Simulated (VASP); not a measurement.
# AlRu (Pm-3m) in VASP: a series of runs

The runs below take AlRu through single point, relaxation of cell and atoms, with PBE.

Everything below comes from runs of VASP 6.6.1. Logs are shortened: lines on timing, memory, paths and dates and some standing lists are left out, and cuts for length are marked.

**1. The cell of the first run**

The structure is cubic, space group Pm-3m (No. 221). The conventional cell has a = 3.004 Å, b = 3.004 Å, c = 3.004 Å, α = 90.00°, β = 90.00°, γ = 90.00°. Al (site symmetry m-3m) has 8 Ru at 2.60 Å and 6 Al at 3.00 Å within 3.4 Å. Within 3.4 Å of Ru (site symmetry m-3m) lie 8 Al at 2.60 Å and 6 Ru at 3.00 Å.

**2. Single point, PBE**

File INCAR:

```
SYSTEM = AlRu
PREC = Accurate ; ENCUT = 520
EDIFF = 1E-6 ; ISMEAR = 0
SIGMA = 0.1 ; LREAL = .FALSE.
LASPH = .TRUE. ; NELM = 60
ALGO = Fast ; ISIF = 2
LWAVE = .FALSE. ; LCHARG = .FALSE.
GGA = PE ; NBANDS = 16
```

File KPOINTS:

```
regular mesh
0
G
  14 14 14
  0 0 0
```

File POSCAR:

```
AlRu
1.0
    3.0036342019      0.0000000000      0.0000000000
    0.0000000000      3.0036342019      0.0000000000
    0.0000000000      0.0000000000      3.0036342019
Al Ru
1 1
Direct
    0.5000000000      0.5000000000      0.5000000000
    0.0000000000      0.0000000000      0.0000000000
```

Potentials or basis: VASP PAW PBE potentials, release 64 (Al, Ru_pv).

On the command line:

```
cat potpaw_PBE.64/Al/POTCAR potpaw_PBE.64/Ru_pv/POTCAR > POTCAR
mpirun -np 1 vasp_std > vasp.out
```

OUTCAR:

```text
SYSTEM = AlRu
   PREC = Accurate
   ENCUT = 520
   EDIFF = 1E-6
   ISMEAR = 0
   LREAL = .FALSE.
   LASPH = .TRUE.
   NELM = 60
   ISIF = 2
   GGA = PE

 ion  position               nearest neighbor table
   1  0.500  0.500  0.500-   2 2.60   2 2.60   2 2.60   2 2.60   2 2.60   2 2.60   2 2.60   2 2.60

   2  0.000  0.000  0.000-   1 2.60   1 2.60   1 2.60   1 2.60   1 2.60   1 2.60   1 2.60   1 2.60

  LATTYP: Found a simple cubic cell.
 ALAT       =     3.0036342019

  Lattice vectors:

 A1 = (   3.0036342019,   0.0000000000,   0.0000000000)
 A2 = (   0.0000000000,   3.0036342019,   0.0000000000)
 A3 = (   0.0000000000,   0.0000000000,   3.0036342019)

Analysis of symmetry for initial positions (statically):
=====================================================================
 Subroutine PRICEL returns:
 Original cell was already a primitive cell.

 Routine SETGRP: Setting up the symmetry group for a
 simple cubic supercell.

 Subroutine GETGRP returns: Found 48 space group operations
 (whereof 48 operations were pure point group operations)
 out of a pool of 48 trial point group operations.

The static configuration has the point symmetry O_h .

Analysis of symmetry for dynamics (positions and initial velocities):
=====================================================================
 Subroutine PRICEL returns:
 Original cell was already a primitive cell.

 Routine SETGRP: Setting up the symmetry group for a
 simple cubic supercell.

 Subroutine GETGRP returns: Found 48 space group operations
 (whereof 48 operations were pure point group operations)
 out of a pool of 48 trial point group operations.

The dynamic configuration has the point symmetry O_h .

 Subroutine INISYM returns: Found 48 space group operations
 (whereof 48 operations are pure point group operations),
 and found     1 'primitive' translations

----------------------------------------------------------------------------------------

                                     Primitive cell

  volume of cell :      27.0982

  direct lattice vectors                    reciprocal lattice vectors
     3.003634202  0.000000000  0.000000000     0.332930022  0.000000000  0.000000000
     0.000000000  3.003634202  0.000000000     0.000000000  0.332930022  0.000000000
     0.000000000  0.000000000  3.003634202     0.000000000  0.000000000  0.332930022

  length of vectors
     3.003634202  3.003634202  3.003634202     0.332930022  0.332930022  0.332930022

  position of ions in fractional coordinates (direct lattice)
     0.500000000  0.500000000  0.500000000
     0.000000000  0.000000000  0.000000000

  ion indices of the primitive-cell ions
   primitive index   ion index
                 1           1
                 2           2

----------------------------------------------------------------------------------------

 KPOINTS: regular mesh

Automatic generation of k-mesh.
 Grid dimensions read from file:
 generate k-points for:   14   14   14

 Generating k-lattice:

  Cartesian coordinates                     Fractional coordinates (reciprocal lattice)
     0.023780716  0.000000000  0.000000000     0.071428571  0.000000000  0.000000000
     0.000000000  0.023780716  0.000000000     0.000000000  0.071428571  0.000000000
     0.000000000  0.000000000  0.023780716     0.000000000  0.000000000  0.071428571

  Length of vectors
     0.023780716  0.023780716  0.023780716

  Shift w.r.t. Gamma in fractional coordinates (k-lattice)
     0.000000000  0.000000000  0.000000000

 Subroutine IBZKPT returns following result:
 ===========================================

 Found    120 irreducible k-points:

 Following reciprocal coordinates:
            Coordinates               Weight
  0.000000  0.000000  0.000000      1.000000
  0.071429  0.000000  0.000000      6.000000
  0.142857  0.000000  0.000000      6.000000
  0.214286  0.000000  0.000000      6.000000
  0.285714  0.000000  0.000000      6.000000
  0.357143  0.000000  0.000000      6.000000
[... 16 lines left out ...]
  0.285714  0.214286  0.000000     24.000000
  0.357143  0.214286  0.000000     24.000000
 [... further k-points ...]
   k-points           NKPTS =    120   k-points in BZ     NKDIM =    120   number of bands    NBANDS=     16
   number of dos      NEDOS =    301   number of ions     NIONS =      2
   total plane-waves  NPLWV =  13824
   dimension x,y,z NGX =    24 NGY =   24 NGZ =   24
   dimension x,y,z NGXF=    48 NGYF=   48 NGZF=   48
   ions per type =               1   1
   NGX,Y,Z   is equivalent  to a cutoff of  13.28, 13.28, 13.28 a.u.
   NGXF,Y,Z  is equivalent  to a cutoff of  26.57, 26.57, 26.57 a.u.
 SYSTEM =  AlRu
   PREC   = accura    normal or accurate (medium, high low for compatibility)
   ISTART =      0    job   : 0-new  1-cont  2-samecut
   ICHARG =      2    charge: 1-file 2-atom 10-const
   ISPIN  =      1    spin polarized calculation?
   LNONCOLLINEAR =      F non collinear calculations
   LSORBIT =      F    spin-orbit coupling
   LASPH  =      T    aspherical Exc in radial PAW
   ENCUT  =  520.0 eV  38.22 Ry    6.18 a.u.   5.58  5.58  5.58*2*pi/ulx,y,z
   NELM   =     60;   NELMIN=  2; NELMDL= -5     # of ELM steps
   EDIFF  = 0.1E-05   stopping-criterion for ELM
   LREAL  =      F    real-space projection
   EDIFFG = 0.1E-04   stopping-criterion for IOM
   NSW    =      0    number of steps for IOM
   IBRION =     -1    ionic relax: 0-MD 1-quasi-New 2-CG
   NFREE  =      0    steps in history (QN), initial steepest desc. (CG)
   ISIF   =      2    stress and relaxation
   ISYM   =      2    0-nonsym 1-usesym 2-fastsym
   POTIM  = 0.5000    time-step for ionic-motion
   TEBEG  =    0.0;   TEEND  =   0.0 temperature during run
   PSTRESS=    0.0 pullay stress
   NELECT =      17.0000    total number of electrons
   NUPDOWN=      -1.0000    fix difference up-down
   EMIN   =  10.00;   EMAX   =-10.00  energy-range for DOS
   EFERMI =   0.00;   METHOD = LEGACY
   ISMEAR =     0;   SIGMA  =   0.10  broadening in eV -4-tet -1-fermi 0-gaus
   EFERMI_NEDOS =   21; number of points for ismear=-14 and -15
   IALGO  =     68    algorithm
   IMIX   =      4    mixing-type and parameters
     AMIX     =   0.40;   BMIX     =  1.00
     AMIX_MAG =   1.60;   BMIX_MAG =  1.00
  volume/ion in A,a.u.               =      13.55        91.43
  Fermi-wavevector in a.u.,A,eV,Ry     =   1.401449  2.648355 26.722665  1.964060
  Thomas-Fermi vector in A             =   2.524310
   LORBIT       =      0    0 simple, 1 ext, 2 COOP (PROOUT), +10 PAW based schemes
   GGA     = PE    functional components
   LHFCALC =     F    Hartree Fock is set to
   AEXX    =    0.0000 exact exchange contribution
   IVDW    =     0    specifies the selected vdW correction
   LEPSILON=     F    determine dielectric tensor
   LRPA    =     F    only Hartree local field effects (RPA)
 non-spin polarized calculation
 RMM-DIIS sequential band-by-band and
 Gauss-broadening in eV      SIGMA  =   0.10
  energy-cutoff  :      520.00
  volume of cell :       27.10
 maximum number of plane-waves:       742
 NGX is ok and might be reduce to    24
   NGX = 11   NGY = 11   NGZ = 11

 number of electron      16.9999996 magnetization

 Free energy of the ion-electron system (eV)
  ---------------------------------------------------
  ext. energy  EPLUGINS =         0.00000000
  ---------------------------------------------------
  free energy    TOTEN  =       -14.25815161 eV

  energy without entropy =      -14.24831958  energy(sigma->0) =      -14.25323559

 E-fermi :  10.5456     XC(G=0): -12.5045

 val. band max:       10.5304724164   @ k =   0.5000   0.2857   0.1429
 cond. band min:      10.5463455010   @ k =   0.1429   0.0714   0.0714
 fundamental gap:      0.0158730846
 Fermi energy:        10.5455583852

 k-point     1 :       0.0000    0.0000    0.0000
  band No.  band energies     occupation
      1     -31.2141      2.00000
      2     -31.2141      2.00000
      3     -31.2141      2.00000
      4       0.9432      2.00000
      5       7.0489      2.00000
      6       7.0489      2.00000
[... 8 lines left out ...]
     15      22.6757      0.00000
     16      25.4276      0.00000

 k-point     2 :       0.0714    0.0000    0.0000
  band No.  band energies     occupation
      1     -31.2241      2.00000
      2     -31.2132      2.00000
      3     -31.2132      2.00000
      4       1.0403      2.00000
      5       7.0819      2.00000
      6       7.0828      2.00000
[... 8 lines left out ...]
     15      22.6760      0.00000
     16      25.7366      0.00000

 k-point     3 :       0.1429    0.0000    0.0000
  band No.  band energies     occupation
      1     -31.2521      2.00000
      2     -31.2109      2.00000
      3     -31.2109      2.00000
      4       1.3272      2.00000
      5       7.1531      2.00000
      6       7.1803      2.00000
[... 8 lines left out ...]
     15      22.6786      0.00000
     16      26.7164      0.00000

 k-point     4 :       0.2143    0.0000    0.0000
  band No.  band energies     occupation
      1     -31.2923      2.00000
      2     -31.2074      2.00000
      3     -31.2074      2.00000
      4       1.7914      2.00000
      5       7.1745      2.00000
      6       7.3277      2.00000
[... 8 lines left out ...]
     15      23.0467      0.00000
     16      27.5598      0.00000
[... 324 lines left out ...]
 k-point    22 :       0.2143    0.2143    0.0000
  band No.  band energies     occupation
      1     -31.2866      2.00000
      2     -31.2823      2.00000
      3     -31.2008      2.00000
      4       2.5676      2.00000
      5       7.3099      2.00000
      6       7.6599      2.00000
[... 8 lines left out ...]
     15      25.0740      0.00000
     16      25.1631      0.00000

 k-point    23 :       0.2857    0.2143    0.0000
  band No.  band energies     occupation
      1     -31.3283      2.00000
      2     -31.2799      2.00000
      3     -31.1970      2.00000
      4       3.1210      2.00000
      5       7.1169      2.00000
      6       7.8554      2.00000
[... 8 lines left out ...]
     15      24.0633      0.00000
     16      25.7789      0.00000

 k-point    24 :       0.3571    0.2143    0.0000
  band No.  band energies     occupation
      1     -31.3673      2.00000
      2     -31.2759      2.00000
      3     -31.1936      2.00000
      4       3.7692      2.00000
      5       6.6729      2.00000
      6       8.0467      2.00000
[... 8 lines left out ...]
     15      22.9740      0.00000
     16      24.8033      0.00000

 [... further k-points ...]

------------------------ aborting loop because EDIFF is reached ----------------------------------------

  FORCE on cell =-STRESS in cart. coord.  units (eV):
  Direction    XX          YY          ZZ          XY          YZ          ZX
  --------------------------------------------------------------------------------------
  -------------------------------------------------------------------------------------
  Total        0.0094151      0.0094151      0.0094151     -0.0000000      0.0000000     -0.0000000
  in kB        0.5566682      0.5566682      0.5566682     -0.0000000      0.0000000     -0.0000000
  external PRESSURE =       0.5566682 kB  Pullay stress =       0.0000000 kB

 VOLUME and BASIS-vectors are now :
 -----------------------------------------------------------------------------
  energy-cutoff  :      520.00
  volume of cell :       27.10
      direct lattice vectors                 reciprocal lattice vectors
     3.003634202  0.000000000  0.000000000     0.332930022  0.000000000  0.000000000
     0.000000000  3.003634202  0.000000000     0.000000000  0.332930022  0.000000000
     0.000000000  0.000000000  3.003634202     0.000000000  0.000000000  0.332930022

 POSITION                                       TOTAL-FORCE (eV/Angst)
 -----------------------------------------------------------------------------------
      1.50182      1.50182      1.50182         0.000000      0.000000      0.000000
      0.00000      0.00000      0.00000         0.000000      0.000000      0.000000
 -----------------------------------------------------------------------------------
    total drift:                                0.000000      0.000000      0.000000

  FREE ENERGIE OF THE ION-ELECTRON SYSTEM (eV)
  ---------------------------------------------------
  free  energy   TOTEN  =       -14.2581516060 eV

  energy  without entropy=      -14.2483195763  energy(sigma->0) =      -14.25323559
```

It took 51 s on 1 thread of Intel Xeon 8259CL, shared host; peak memory 0.17 GiB.

What came out:

```
Free energy            : -14.2582 eV
Pressure               : 0.1 GPa
Band gap on the k mesh : zero (an odd number of electrons rules out a gap without spin polarisation)
```

**3. Relaxation of cell and atoms, PBE**

File INCAR:

```
SYSTEM = AlRu
PREC = Accurate ; ENCUT = 600
EDIFF = 1E-7 ; ISMEAR = 0
SIGMA = 0.1 ; LREAL = .False.
LASPH = .True. ; NELM = 100
ALGO = Normal ; ISIF = 3
LWAVE = .False. ; LCHARG = .False.
GGA = PE ; IBRION = 2
NSW = 80 ; EDIFFG = -0.01
```

File KPOINTS:

```
Automatic mesh
0
Gamma
  14 14 14
  0 0 0
```

File POSCAR:

```
AlRu
1.0
    3.0054736873      0.0000000000      0.0000000000
    0.0000000000      3.0054736873      0.0000000000
    0.0000000000      0.0000000000      3.0054736873
Al Ru
1 1
Direct
    0.5000000000      0.5000000000      0.5000000000
    0.0000000000      0.0000000000      0.0000000000
```

Potentials or basis: VASP PAW PBE potentials, release 64 (Al, Ru_pv).

On the command line:

```
cat potpaw_PBE.64/Al/POTCAR potpaw_PBE.64/Ru_pv/POTCAR > POTCAR
mpirun -np 1 vasp_std > vasp.out
```

Run time: 84 s. Hardware: 1 thread of Intel Xeon 8259CL, shared host; peak memory 0.18 GiB.

Results (log left out):

```yaml
Free_energy: -14.2582 eV
Relaxed_volume: 13.55 Å³/atom
Relaxed_cell: a = 3.004 Å, b = 3.004 Å, c = 3.004 Å, α = 90.00°, β = 90.00°, γ = 90.00°
Space_group_after_relaxing_to_0.1_Å: Pm-3m (No. 221)
Energy_gained_by_relaxing: 0.0 meV/atom
Ionic_steps: 3
Pressure_after_relaxing: 0.0 GPa
Band_gap_on_the_k_mesh: zero (an odd number of electrons rules out a gap without spin polarisation)
```

Final structure:
```xyz
2
Lattice="3.0037 0.0000 0.0000 0.0000 3.0037 0.0000 0.0000 0.0000 3.0037" Properties=species:S:1:pos:R:3 pbc="T T T"
Al    1.5018    1.5018    1.5018
Ru    0.0000    0.0000    0.0000
```

Levels at points of the mesh, in eV from the Fermi level:
| k point | band 6 | band 7 | band 8 | band 9 | band 10 | band 11 | band 12 |
| --- | --- | --- | --- | --- | --- | --- | --- |
| (0.00, 0.00, 0.00) | -3.50 | 0.18 | 0.18 | 0.18 | 6.02 | 6.02 | 6.02 |
| (0.50, 0.00, 0.00) | -2.71 | -1.57 | -1.57 | 0.42 | 2.25 | 7.46 | 10.97 |
| (0.50, 0.50, 0.00) | -1.36 | -1.36 | -1.14 | -1.14 | 1.51 | 5.24 | 6.11 |
| (0.50, 0.50, 0.50) | -4.56 | 1.60 | 1.60 | 2.50 | 4.11 | 4.11 | 4.11 |
